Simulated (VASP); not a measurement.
# Pd (Pm-3m) in VASP: single point with PBEsol

Aim: the single point of Pd with PBEsol.

All numbers are computed with VASP 6.6.1; they aren't measurements. Logs are shortened: lines on timing, memory, paths and dates and some standing lists are left out, and cuts for length are marked.

## Step 1: The cell of the first run

Symmetry: Pm-3m, No. 221, cubic system. Conventional cell: a = 4.098 Å, b = 4.098 Å, c = 4.098 Å, α = 90.00°, β = 90.00°, γ = 90.00°. Within 3.8 Å of Pd (site symmetry 4/mmm) lie 8 Pd at 2.90 Å.

## Step 2: Single point, PBEsol

File INCAR:

```
  PREC = Accurate
  ENCUT = 500
  EDIFF = 1E-6
  ISMEAR = 1
  SIGMA = 0.1
  LREAL = F
  LASPH = T
  NELM = 120
  ALGO = Normal
  ISIF = 2
  LWAVE = F
  LCHARG = F
  GGA = PS
  NBANDS = 22
  GGA_COMPAT = F
```

File KPOINTS:

```
Automatic mesh
0
Gamma
  6 6 6
```

File POSCAR:

```
Pd
1.0
    4.0979550000      0.0000000000      0.0000000000
    0.0000000000      4.0979550000      0.0000000000
    0.0000000000      0.0000000000      4.0979550000
Pd
3
Direct
    0.0000000000      0.5000000000      0.5000000000
    0.5000000000      0.5000000000      0.0000000000
    0.5000000000      0.0000000000      0.5000000000
```

Potentials or basis: VASP PAW PBE potentials, release 64 (Pd).

Command:

```sh
> cat potpaw_PBE.64/Pd/POTCAR > POTCAR
> mpirun -np 1 vasp_std > vasp.out
```

OUTCAR:

```text
PREC = Accurate
   ENCUT = 500
   EDIFF = 1E-6
   ISMEAR = 1
   LREAL = F
   LASPH = T
   NELM = 120
   ISIF = 2
   GGA = PS

 ion  position               nearest neighbor table
   1  0.000  0.500  0.500-   2 2.90   3 2.90   2 2.90   3 2.90   2 2.90   3 2.90   2 2.90   3 2.90

   2  0.500  0.500  0.000-   1 2.90   3 2.90   1 2.90   3 2.90   3 2.90   3 2.90   1 2.90   1 2.90

   3  0.500  0.000  0.500-   1 2.90   2 2.90   2 2.90   1 2.90   2 2.90   2 2.90   1 2.90   1 2.90

  LATTYP: Found a simple cubic cell.
 ALAT       =     4.0979550000

  Lattice vectors:

 A1 = (   4.0979550000,   0.0000000000,   0.0000000000)
 A2 = (   0.0000000000,   4.0979550000,   0.0000000000)
 A3 = (   0.0000000000,   0.0000000000,   4.0979550000)

Analysis of symmetry for initial positions (statically):
=====================================================================
 Subroutine PRICEL returns:
 Original cell was already a primitive cell.

 Routine SETGRP: Setting up the symmetry group for a
 simple cubic supercell.

 Subroutine GETGRP returns: Found 48 space group operations
 (whereof 48 operations were pure point group operations)
 out of a pool of 48 trial point group operations.

The static configuration has the point symmetry O_h .

Analysis of symmetry for dynamics (positions and initial velocities):
=====================================================================
 Subroutine PRICEL returns:
 Original cell was already a primitive cell.

 Routine SETGRP: Setting up the symmetry group for a
 simple cubic supercell.

 Subroutine GETGRP returns: Found 48 space group operations
 (whereof 48 operations were pure point group operations)
 out of a pool of 48 trial point group operations.

The dynamic configuration has the point symmetry O_h .

 Subroutine INISYM returns: Found 48 space group operations
 (whereof 48 operations are pure point group operations),
 and found     1 'primitive' translations

----------------------------------------------------------------------------------------

                                     Primitive cell
[... 79 lines left out ...]
   PREC   = accura    normal or accurate (medium, high low for compatibility)
   ISTART =      0    job   : 0-new  1-cont  2-samecut
   ICHARG =      2    charge: 1-file 2-atom 10-const
   ISPIN  =      1    spin polarized calculation?
   LNONCOLLINEAR =      F non collinear calculations
   LSORBIT =      F    spin-orbit coupling
   LASPH  =      T    aspherical Exc in radial PAW
   ENCUT  =  500.0 eV  36.75 Ry    6.06 a.u.   7.47  7.47  7.47*2*pi/ulx,y,z
   NELM   =    120;   NELMIN=  2; NELMDL= -5     # of ELM steps
   EDIFF  = 0.1E-05   stopping-criterion for ELM
   LREAL  =      F    real-space projection
   EDIFFG = 0.1E-04   stopping-criterion for IOM
   NSW    =      0    number of steps for IOM
   IBRION =     -1    ionic relax: 0-MD 1-quasi-New 2-CG
   NFREE  =      0    steps in history (QN), initial steepest desc. (CG)
   ISIF   =      2    stress and relaxation
   ISYM   =      2    0-nonsym 1-usesym 2-fastsym
   POTIM  = 0.5000    time-step for ionic-motion
   TEBEG  =    0.0;   TEEND  =   0.0 temperature during run
   PSTRESS=    0.0 pullay stress
   NELECT =      30.0000    total number of electrons
   NUPDOWN=      -1.0000    fix difference up-down
   EMIN   =  10.00;   EMAX   =-10.00  energy-range for DOS
   EFERMI =   0.00;   METHOD = LEGACY
   ISMEAR =     1;   SIGMA  =   0.10  broadening in eV -4-tet -1-fermi 0-gaus
   EFERMI_NEDOS =   21; number of points for ismear=-14 and -15
   IALGO  =     38    algorithm
   IMIX   =      4    mixing-type and parameters
     AMIX     =   0.40;   BMIX     =  1.00
     AMIX_MAG =   1.60;   BMIX_MAG =  1.00
  volume/ion in A,a.u.               =      22.94       154.80
  Fermi-wavevector in a.u.,A,eV,Ry     =   1.241313  2.345742 20.964654  1.540859
  Thomas-Fermi vector in A             =   2.375716
   LORBIT       =      0    0 simple, 1 ext, 2 COOP (PROOUT), +10 PAW based schemes
   GGA     = PS    functional components
   LHFCALC =     F    Hartree Fock is set to
   AEXX    =    0.0000 exact exchange contribution
   IVDW    =     0    specifies the selected vdW correction
   LEPSILON=     F    determine dielectric tensor
   LRPA    =     F    only Hartree local field effects (RPA)
 non-spin polarized calculation
 Methfessel and Paxton  Order N= 1 SIGMA  =   0.10
  energy-cutoff  :      500.00
  volume of cell :       68.82
 maximum number of plane-waves:      1775
 NGX is ok and might be reduce to    30
   NGX = 15   NGY = 15   NGZ = 15

 number of electron      30.0000026 magnetization

 Free energy of the ion-electron system (eV)
  ---------------------------------------------------
  ext. energy  EPLUGINS =         0.00000000
  ---------------------------------------------------
  free energy    TOTEN  =       -15.02295249 eV

  energy without entropy =      -15.02007884  energy(sigma->0) =      -15.02199461

 E-fermi :   3.9476     XC(G=0): -10.6281

 val. band max:        3.9466995878   @ k =   0.5000   0.5000   0.3333
 cond. band min:       3.9736720173   @ k =   0.3333   0.3333   0.1667
 fundamental gap:      0.0269724295
 Fermi energy:         3.9475684483

 k-point     1 :       0.0000    0.0000    0.0000
  band No.  band energies     occupation
      1      -1.0314      2.00000
      2       0.5235      2.00000
      3       0.7725      2.00000
      4       0.7725      2.00000
      5       0.7725      2.00000
      6       1.2383      2.00000
[... 489 lines left out ...]
     21       9.6543      0.00000
     22       9.6543      0.00000

------------------------ aborting loop because EDIFF is reached ----------------------------------------

  FORCE on cell =-STRESS in cart. coord.  units (eV):
  Direction    XX          YY          ZZ          XY          YZ          ZX
  --------------------------------------------------------------------------------------
  -------------------------------------------------------------------------------------
  Total       -8.6837843     -8.6837843     -8.6837843      0.0000000     -0.0000000      0.0000000
  in kB     -202.1706254   -202.1706254   -202.1706254      0.0000000     -0.0000000      0.0000000
  external PRESSURE =    -202.1706254 kB  Pullay stress =       0.0000000 kB

 VOLUME and BASIS-vectors are now :
 -----------------------------------------------------------------------------
  energy-cutoff  :      500.00
  volume of cell :       68.82
      direct lattice vectors                 reciprocal lattice vectors
     4.097955000  0.000000000  0.000000000     0.244024154  0.000000000  0.000000000
     0.000000000  4.097955000  0.000000000     0.000000000  0.244024154  0.000000000
     0.000000000  0.000000000  4.097955000     0.000000000  0.000000000  0.244024154

 POSITION                                       TOTAL-FORCE (eV/Angst)
 -----------------------------------------------------------------------------------
      0.00000      2.04898      2.04898         0.000000      0.000000      0.000000
      2.04898      2.04898      0.00000         0.000000      0.000000      0.000000
      2.04898      0.00000      2.04898         0.000000      0.000000      0.000000
 -----------------------------------------------------------------------------------
    total drift:                                0.000000      0.000000     -0.000000

  FREE ENERGIE OF THE ION-ELECTRON SYSTEM (eV)
  ---------------------------------------------------
  free  energy   TOTEN  =       -15.0229524907 eV

  energy  without entropy=      -15.0200788368  energy(sigma->0) =      -15.02199461
```

OSZICAR:

```text
N       E                     dE             d eps       ncg     rms          rms(c)
DAV:   1     0.165050749869E+03    0.16505E+03   -0.14224E+04   880   0.122E+03
DAV:   2    -0.117605323981E+02   -0.17681E+03   -0.16464E+03   970   0.267E+02
DAV:   3    -0.156502139754E+02   -0.38897E+01   -0.38091E+01  1000   0.423E+01
DAV:   4    -0.156842670632E+02   -0.34053E-01   -0.34048E-01   992   0.386E+00
DAV:   5    -0.156850509062E+02   -0.78384E-03   -0.78383E-03  1042   0.674E-01    0.684E+00
DAV:   6    -0.150498556780E+02    0.63520E+00   -0.28348E+00   982   0.134E+01    0.307E+00
DAV:   7    -0.150271279642E+02    0.22728E-01   -0.77916E-02   934   0.242E+00    0.164E+00
DAV:   8    -0.150228851066E+02    0.42429E-02   -0.51503E-03  1006   0.481E-01    0.169E-01
DAV:   9    -0.150229473537E+02   -0.62247E-04   -0.21057E-04  1008   0.967E-02    0.413E-02
DAV:  10    -0.150229475414E+02   -0.18770E-06   -0.23519E-05  1006   0.317E-02    0.983E-03
DAV:  11    -0.150229522991E+02   -0.47577E-05   -0.30378E-06   912   0.110E-02    0.310E-03
DAV:  12    -0.150229524907E+02   -0.19167E-06   -0.62137E-07   682   0.476E-03
   1 F= -.15022952E+02 E0= -.15021995E+02  d E =-.287365E-02
```

Wall time 11 s (1 thread of AMD EPYC 9R45 (Zen 5), shared host); peak memory 0.14 GiB.

What came out:

- Free energy: -15.0230 eV
- Pressure: -20.2 GPa
- Band gap on the k mesh: zero (band 15 reaches 4.30 eV, above the bottom of band 16 at 3.61 eV)

Caveat: the PAW data sets were made with another functional, which shifts forces and pressure a little.
